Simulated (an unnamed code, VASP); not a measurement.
**GaAs: VASP beside the unnamed code**

```
CELL_PARAMETERS angstrom
-0.02207 2.81590 2.81590
2.81590 -0.02207 2.81590
2.81590 2.81590 -0.02207
ATOMIC_POSITIONS crystal
Ga 0.99946 0.99946 0.99946
As 0.25054 0.25054 0.25054
```

Change from the starting cell: strained cell.

Alike in both runs: functional r2SCAN; k mesh 9 × 9 × 9; occupations gaussian, width 0.02 eV; no spin polarisation.

The unnamed code relaxed the structure, and its values are those at the end. VASP's run is a single point on that final structure, the one shown.

```csv
,VASP,unnamed code
version,VASP 6.6.1,unnamed code
potentials or method,"VASP PAW PBE potentials, release 64 (Ga_d, As), cutoff 550 eV","scalar-relativistic, plane waves, PAW"
valence electrons in the cell,18,28
```

|  | VASP | unnamed code | unnamed code less VASP |
| --- | --- | --- | --- |
| gap on the k mesh at the Fermi level (eV) | 0.93 | 0.95 | +0.019 |
| least direct gap on the mesh (eV) | 0.93 | 0.95 | +0.019 |
| pressure (GPa) | 0.6 | 0.5 | -0.11 |

VASP's potentials were made for PBE, not for r2SCAN. The functional is the same, so the differences come from potentials, cutoffs and numerics. VASP's potentials hold 18 valence electrons a cell and the unnamed code's 28, so a difference there can come from the potentials and not from the codes. The unnamed code's warnings: stress scf threshold loose.

How long it took:

|  | VASP | unnamed code |
| --- | --- | --- |
| wall time | not given | 17 s |
| run on | 1 core | 4 threads |
| processor | Intel Xeon 6975P-C (Granite Rapids) | Arm Neoverse N1 |
| launch command | `mpirun -np 1 vasp_std > vasp.out` | `dft run input.yaml --threads 4 --pin off --max-ram 8192MiB --backend cpu --events-out ev --progress --plain --runs-dir out` |

Each time is that of a single run on a shared host, so it is rough. The unnamed code's time covers its whole relaxation, of 2 steps. The unnamed code was a development build. These times show the scale of the cost.
